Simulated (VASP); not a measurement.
Set up this calculation in VASP 6.6.1, as the native input.

```
Task                   : single point
Functional             : PBEsol
Potentials or basis    : VASP PAW PBE potentials, release 64 (Y_sv, Ge_d)
Cutoff                 : 520 eV
k mesh                 : 5 × 5 × 5
Occupations            : fermi-dirac, width 0.05 eV
Spin                   : no spin polarisation
Dipole correction      : no
Further INCAR settings : ALGO = Normal; EDIFF = 1e-06; NBANDS = 32
```

The structure of Y3Ge lies in POSCAR:

```
Y3Ge
1.0
   -2.2653940000      2.2653940000      5.1970200000
    2.2653940000     -2.2653940000      5.1970200000
    2.2653940000      2.2653940000     -5.1970200000
Y Ge
3 1
Direct
    0.5000000000      0.5000000000      0.0000000000
    0.2500000000      0.7500000000      0.5000000000
    0.7500000000      0.2500000000      0.5000000000
    0.0000000000      0.0000000000      0.0000000000
```

The input as run:

INCAR

```
ALGO = Normal
EDIFF = 1E-6
ENCUT = 520
GGA = PS
ISIF = 2
ISMEAR = -1
LASPH = T
LCHARG = F
LREAL = F
LWAVE = F
NBANDS = 32
NELM = 100
PREC = Accurate
SIGMA = 0.05
```

KPOINTS

```
k-points
0
Gamma
  5 5 5
```

Potentials or basis: VASP PAW PBE potentials, release 64 (Y_sv, Ge_d).

Command:

```sh
$ cat potpaw_PBE.64/Y_sv/POTCAR potpaw_PBE.64/Ge_d/POTCAR > POTCAR
$ mpirun -np 1 vasp_std > vasp.out
```

Results of the run:

| Property | Result |
| --- | --- |
| Pressure | -2.8 GPa |
| Band gap on the k mesh | zero (an odd number of electrons rules out a gap without spin polarisation) |

Caveat: the PAW data sets were made with another functional, which shifts forces and pressure a little.

Run time: 64 s on 1 thread of Intel Xeon 8481C (shared host), peak memory 0.36 GiB.
